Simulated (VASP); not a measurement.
# NiO2 (R-3m) in VASP: single point with r2SCAN

Aim: the single point of NiO2 with r2SCAN.

Everything below comes from runs of VASP 6.6.1. Logs are shortened: lines on timing, memory, paths and dates and some standing lists are left out, and cuts for length are marked.

### Step 1. The cell of the first run

The structure is trigonal, space group R-3m (No. 166). Conventional cell: a = 2.775 Å, b = 2.775 Å, c = 16.223 Å, α = 90.00°, β = 90.00°, γ = 120.00°. Within 2.5 Å of Ni (site symmetry -3m) lie 6 O at 1.86 Å. O (site symmetry 3m) has 3 Ni at 1.86 Å and 3 O at 2.47 Å within 2.5 Å.

### Step 2. Single point, r2SCAN (12.02 Å³/atom)

Input file POSCAR:

```
NiO2
1.0
    1.3876533977      0.8011620627      5.4078244349
   -1.3876533977      0.8011620627      5.4078244349
    0.0000000000     -1.6023241254      5.4078244349
Ni O
1 2
Direct
    0.0000000000      0.0000000000      0.0000000000
    0.6087163548      0.6087163548      0.6087163548
    0.3912836452      0.3912836452      0.3912836452
```

Input file INCAR.step1:

```
SYSTEM = NiO2
PREC     = Accurate       ! precision mode
ENCUT    = 770            ! plane-wave cutoff, eV
ISMEAR   = 0              ! smearing method
SIGMA    = 0.02           ! smearing width, eV
LREAL    = .False.        ! projectors in reciprocal space
LASPH    = .True.         ! aspherical terms in the spheres
NELM     = 120            ! most SCF steps
NBANDS   = 22             ! bands
GGA      = PE             ! functional
ALGO     = Normal         ! electronic algorithm
EDIFF    = 1E-5           ! SCF threshold, eV
LWAVE    = .True.         ! write WAVECAR
LCHARG   = .False.        ! write CHGCAR
GGA_COMPAT= .False.
```

Input file INCAR.step2:

```
SYSTEM = NiO2
PREC     = Accurate       ! precision mode
ENCUT    = 770            ! plane-wave cutoff, eV
EDIFF    = 1E-6           ! SCF threshold, eV
ISMEAR   = 0              ! smearing method
SIGMA    = 0.02           ! smearing width, eV
LREAL    = .False.        ! projectors in reciprocal space
LASPH    = .True.         ! aspherical terms in the spheres
NELM     = 120            ! most SCF steps
ALGO     = Normal         ! electronic algorithm
ISIF     = 2              ! what is computed and relaxed
LWAVE    = .False.        ! write WAVECAR
LCHARG   = .True.         ! write CHGCAR
METAGGA  = R2SCAN         ! meta-GGA
LMIXTAU  = .True.       
LELF     = .True.         ! ELF
LVHAR    = .True.       
NBANDS   = 22             ! bands
ISTART   = 1            
GGA_COMPAT= .False.
```

Input file KPOINTS:

```
regular mesh
0
Gamma
  12 12 12
  0 0 0
```

Potentials or basis: VASP PAW PBE potentials, release 64 (Ni_sv_GW, O).

The run is started by

```
$ cat potpaw_PBE.64/Ni_sv_GW/POTCAR potpaw_PBE.64/O/POTCAR > POTCAR
$ cp INCAR.step1 INCAR
$ mpirun -np 1 vasp_std > vasp.out
$ cp INCAR.step2 INCAR
$ mpirun -np 1 vasp_std > vasp.out
```

OUTCAR:

```text
SYSTEM = NiO2
   PREC = Accurate
   ENCUT = 770
   EDIFF = 1E-6
   ISMEAR = 0
   LREAL = .False.
   LASPH = .True.
   NELM = 120
   ISIF = 2
   METAGGA = R2SCAN
   ISTART = 1

 ion  position               nearest neighbor table
   1  0.000  0.000  0.000-   2 1.86   3 1.86   2 1.86   2 1.86   3 1.86   3 1.86
   2  0.609  0.609  0.609-   1 1.86   1 1.86   1 1.86
   3  0.391  0.391  0.391-   1 1.86   1 1.86   1 1.86

  LATTYP: Found a trigonal (rhomboedric) cell.
 ALAT       =     5.6402134465
 COS(alpha) =     0.8789399293

  Lattice vectors:

 A1 = (   1.3876533977,   0.8011620627,   5.4078244349)
 A2 = (  -1.3876533977,   0.8011620627,   5.4078244349)
 A3 = (   0.0000000000,  -1.6023241254,   5.4078244349)

Analysis of symmetry for initial positions (statically):
=====================================================================
 Subroutine PRICEL returns:
 Original cell was already a primitive cell.

 Routine SETGRP: Setting up the symmetry group for a
 trigonal (rhombohedral) supercell.

 Subroutine GETGRP returns: Found 12 space group operations
 (whereof 12 operations were pure point group operations)
 out of a pool of 12 trial point group operations.

The static configuration has the point symmetry D_3d.

Analysis of symmetry for dynamics (positions and initial velocities):
=====================================================================
 Subroutine PRICEL returns:
 Original cell was already a primitive cell.

 Routine SETGRP: Setting up the symmetry group for a
 trigonal (rhombohedral) supercell.

 Subroutine GETGRP returns: Found 12 space group operations
 (whereof 12 operations were pure point group operations)
 out of a pool of 12 trial point group operations.

The dynamic configuration has the point symmetry D_3d.

 Subroutine INISYM returns: Found 12 space group operations
 (whereof 12 operations are pure point group operations),
 and found     1 'primitive' translations

----------------------------------------------------------------------------------------

                                     Primitive cell

  volume of cell :      36.0724

  direct lattice vectors                    reciprocal lattice vectors
     1.387653398  0.801162063  5.407824435     0.360320524  0.208031152  0.061639082
    -1.387653398  0.801162063  5.407824435    -0.360320524  0.208031152  0.061639082
     0.000000000 -1.602324125  5.407824435     0.000000000 -0.416062304  0.061639082

  length of vectors
     5.640213446  5.640213446  5.640213446     0.420603396  0.420603396  0.420603396

  position of ions in fractional coordinates (direct lattice)
     0.000000000  0.000000000  0.000000000
     0.608716355  0.608716355  0.608716355
     0.391283645  0.391283645  0.391283645

  ion indices of the primitive-cell ions
   primitive index   ion index
                 1           1
                 2           2
                 3           3

----------------------------------------------------------------------------------------

 KPOINTS: regular mesh

Automatic generation of k-mesh.
 Grid dimensions read from file:
 generate k-points for:   12   12   12

 Generating k-lattice:

  Cartesian coordinates                     Fractional coordinates (reciprocal lattice)
     0.030026710  0.017335929  0.005136590     0.083333333 -0.000000000  0.000000000
    -0.030026710  0.017335929  0.005136590    -0.000000000  0.083333333  0.000000000
     0.000000000 -0.034671859  0.005136590     0.000000000  0.000000000  0.083333333

  Length of vectors
     0.035050283  0.035050283  0.035050283

  Shift w.r.t. Gamma in fractional coordinates (k-lattice)
     0.000000000  0.000000000  0.000000000

 Subroutine IBZKPT returns following result:
 ===========================================

 Found    189 irreducible k-points:

 Following reciprocal coordinates:
            Coordinates               Weight
  0.000000  0.000000  0.000000      1.000000
  0.083333 -0.000000  0.000000      6.000000
  0.166667 -0.000000  0.000000      6.000000
  0.250000 -0.000000  0.000000      6.000000
  0.333333 -0.000000  0.000000      6.000000
  0.416667  0.000000  0.000000      6.000000
[... 16 lines left out ...]
  0.500000  0.166667  0.000000     12.000000
 -0.416667  0.166667 -0.000000     12.000000
 [... further k-points ...]
   k-points           NKPTS =    189   k-points in BZ     NKDIM =    189   number of bands    NBANDS=     22
   number of dos      NEDOS =    301   number of ions     NIONS =      3
   total plane-waves  NPLWV = 157464
   dimension x,y,z NGX =    54 NGY =   54 NGZ =   54
   dimension x,y,z NGXF=   108 NGYF=  108 NGZF=  108
   ions per type =               1   2
   NGX,Y,Z   is equivalent  to a cutoff of  15.92, 15.92, 15.92 a.u.
   NGXF,Y,Z  is equivalent  to a cutoff of  31.83, 31.83, 31.83 a.u.
 SYSTEM =  NiO2
   PREC   = accura    normal or accurate (medium, high low for compatibility)
   ISTART =      1    job   : 0-new  1-cont  2-samecut
   ICHARG =      0    charge: 1-file 2-atom 10-const
   ISPIN  =      1    spin polarized calculation?
   LNONCOLLINEAR =      F non collinear calculations
   LSORBIT =      F    spin-orbit coupling
   LASPH  =      T    aspherical Exc in radial PAW
   ENCUT  =  770.0 eV  56.59 Ry    7.52 a.u.  12.76 12.76 12.76*2*pi/ulx,y,z
   NELM   =    120;   NELMIN=  2; NELMDL=  0     # of ELM steps
   EDIFF  = 0.1E-05   stopping-criterion for ELM
   LREAL  =      F    real-space projection
   EDIFFG = 0.1E-04   stopping-criterion for IOM
   NSW    =      0    number of steps for IOM
   IBRION =     -1    ionic relax: 0-MD 1-quasi-New 2-CG
   NFREE  =      0    steps in history (QN), initial steepest desc. (CG)
   ISIF   =      2    stress and relaxation
   ISYM   =      2    0-nonsym 1-usesym 2-fastsym
   POTIM  = 0.5000    time-step for ionic-motion
   TEBEG  =    0.0;   TEEND  =   0.0 temperature during run
   PSTRESS=    0.0 pullay stress
   NELECT =      30.0000    total number of electrons
   NUPDOWN=      -1.0000    fix difference up-down
   EMIN   =  10.00;   EMAX   =-10.00  energy-range for DOS
   EFERMI =   0.00;   METHOD = LEGACY
   ISMEAR =     0;   SIGMA  =   0.02  broadening in eV -4-tet -1-fermi 0-gaus
   EFERMI_NEDOS =   21; number of points for ismear=-14 and -15
   IALGO  =     38    algorithm
   IMIX   =      4    mixing-type and parameters
     AMIX     =   0.40;   BMIX     =  1.00
     AMIX_MAG =   1.60;   BMIX_MAG =  1.00
  volume/ion in A,a.u.               =      12.02        81.14
  Fermi-wavevector in a.u.,A,eV,Ry     =   1.539537  2.909303 32.248184  2.370175
  Thomas-Fermi vector in A             =   2.645751
   LORBIT       =      0    0 simple, 1 ext, 2 COOP (PROOUT), +10 PAW based schemes
   METAGGA = R2SCAN    functional components
   LHFCALC =     F    Hartree Fock is set to
   AEXX    =    0.0000 exact exchange contribution
   IVDW    =     0    specifies the selected vdW correction
   LEPSILON=     F    determine dielectric tensor
   LRPA    =     F    only Hartree local field effects (RPA)
 non-spin polarized calculation
 Gauss-broadening in eV      SIGMA  =   0.02
  energy-cutoff  :      770.00
  volume of cell :       36.07
 maximum number of plane-waves:      1779
 NGX is ok and might be reduce to    54

 number of electron      30.0000007 magnetization

 Free energy of the ion-electron system (eV)
  ---------------------------------------------------
  ext. energy  EPLUGINS =         0.00000000
  ---------------------------------------------------
  free energy    TOTEN  =       -27.54951541 eV

  energy without entropy =      -27.54951541  energy(sigma->0) =      -27.54951541

 E-fermi :   0.3393     XC(G=0): -10.4806

 val. band max:        0.1029888818   @ k =  -0.4167   0.5000   0.4167
 cond. band min:       1.7790972779   @ k =   0.4167   0.4167   0.1667
 fundamental gap:      1.6761083961
 Fermi energy:         0.3393420773

 k-point     1 :       0.0000    0.0000    0.0000
  band No.  band energies     occupation
      1    -107.6435      2.00000
      2     -66.5948      2.00000
      3     -66.5948      2.00000
      4     -66.3494      2.00000
      5     -20.3161      2.00000
      6     -17.9283      2.00000
[... 14 lines left out ...]
     21      20.7778      0.00000
     22      21.5999      0.00000

 k-point     2 :       0.0833   -0.0000    0.0000
  band No.  band energies     occupation
      1    -107.6431      2.00000
      2     -66.5985      2.00000
      3     -66.5957      2.00000
      4     -66.3488      2.00000
      5     -20.2224      2.00000
      6     -17.9323      2.00000
[... 14 lines left out ...]
     21      20.6124      0.00000
     22      20.8974      0.00000

 k-point     3 :       0.1667   -0.0000    0.0000
  band No.  band energies     occupation
      1    -107.6422      2.00000
      2     -66.6087      2.00000
      3     -66.5981      2.00000
      4     -66.3473      2.00000
      5     -19.9556      2.00000
      6     -17.9467      2.00000
[... 14 lines left out ...]
     21      19.3269      0.00000
     22      20.2851      0.00000

 k-point     4 :       0.2500   -0.0000    0.0000
  band No.  band energies     occupation
      1    -107.6409      2.00000
      2     -66.6226      2.00000
      3     -66.6015      2.00000
      4     -66.3452      2.00000
      5     -19.5592      2.00000
      6     -17.9788      2.00000
[... 14 lines left out ...]
     21      18.0779      0.00000
     22      19.3540      0.00000

 k-point     5 :       0.3333   -0.0000    0.0000
  band No.  band energies     occupation
      1    -107.6397      2.00000
      2     -66.6365      2.00000
      3     -66.6048      2.00000
      4     -66.3432      2.00000
      5     -19.1050      2.00000
      6     -18.0405      2.00000
[... 417 lines left out ...]
 k-point    22 :       0.4167    0.1667    0.0000
  band No.  band energies     occupation
      1    -107.6392      2.00000
      2     -66.6364      2.00000
      3     -66.6112      2.00000
      4     -66.3424      2.00000
      5     -18.9416      2.00000
      6     -18.0523      2.00000
[... 14 lines left out ...]
     21      17.1699      0.00000
     22      18.0176      0.00000

 k-point    23 :       0.5000    0.1667    0.0000
  band No.  band energies     occupation
      1    -107.6385      2.00000
      2     -66.6432      2.00000
      3     -66.6153      2.00000
      4     -66.3411      2.00000
      5     -18.5767      2.00000
      6     -18.1404      2.00000
[... 14 lines left out ...]
     21      17.7580      0.00000
     22      18.2182      0.00000

 k-point    24 :      -0.4167    0.1667   -0.0000
  band No.  band energies     occupation
      1    -107.6382      2.00000
      2     -66.6457      2.00000
      3     -66.6169      2.00000
      4     -66.3406      2.00000
      5     -18.3601      2.00000
      6     -18.2508      2.00000
[... 14 lines left out ...]
     21      17.9394      0.00000
     22      18.3562      0.00000

 [... further k-points ...]

------------------------ aborting loop because EDIFF is reached ----------------------------------------

  FORCE on cell =-STRESS in cart. coord.  units (eV):
  Direction    XX          YY          ZZ          XY          YZ          ZX
  --------------------------------------------------------------------------------------
  -------------------------------------------------------------------------------------
  Total        0.1271733      0.1271733     -0.0384319      0.0000000     -0.0000000      0.0000000
  in kB        5.6484779      5.6484779     -1.7069747      0.0000000     -0.0000000      0.0000000
  external PRESSURE =       3.1966604 kB  Pullay stress =       0.0000000 kB

 VOLUME and BASIS-vectors are now :
 -----------------------------------------------------------------------------
  energy-cutoff  :      770.00
  volume of cell :       36.07
      direct lattice vectors                 reciprocal lattice vectors
     1.387653398  0.801162063  5.407824435     0.360320524  0.208031152  0.061639082
    -1.387653398  0.801162063  5.407824435    -0.360320524  0.208031152  0.061639082
     0.000000000 -1.602324125  5.407824435     0.000000000 -0.416062304  0.061639082

 POSITION                                       TOTAL-FORCE (eV/Angst)
 -----------------------------------------------------------------------------------
      0.00000      0.00000      0.00000         0.000000      0.000000      0.000000
      0.00000      0.00000      9.87549         0.000000     -0.000000     -0.059716
      0.00000      0.00000      6.34798         0.000000      0.000000      0.059716
 -----------------------------------------------------------------------------------
    total drift:                                0.000000      0.000000     -0.000000

  FREE ENERGIE OF THE ION-ELECTRON SYSTEM (eV)
  ---------------------------------------------------
  free  energy   TOTEN  =       -27.5495154071 eV

  energy  without entropy=      -27.5495154071  energy(sigma->0) =      -27.54951541
```

Run time: 2.2 h. Hardware: 1 thread of AMD EPYC 7R43 (Zen 3), shared host; peak memory 0.59 GiB.

Results:

```
Free energy            : -27.5495 eV
Pressure               : 0.3 GPa
Largest force          : 0.060 eV/Å
Band gap on the k mesh : 1.68 eV (least direct gap 1.90 eV)
```

Forces on the atoms (eV/Å):
```
Ni   0.000  0.000  0.000
O    0.000  0.000 -0.060
O    0.000  0.000  0.060
```

Caveat: the PAW data sets were made with another functional, which shifts forces and pressure a little; the run has no spin polarisation. A k mesh can miss the band edges.
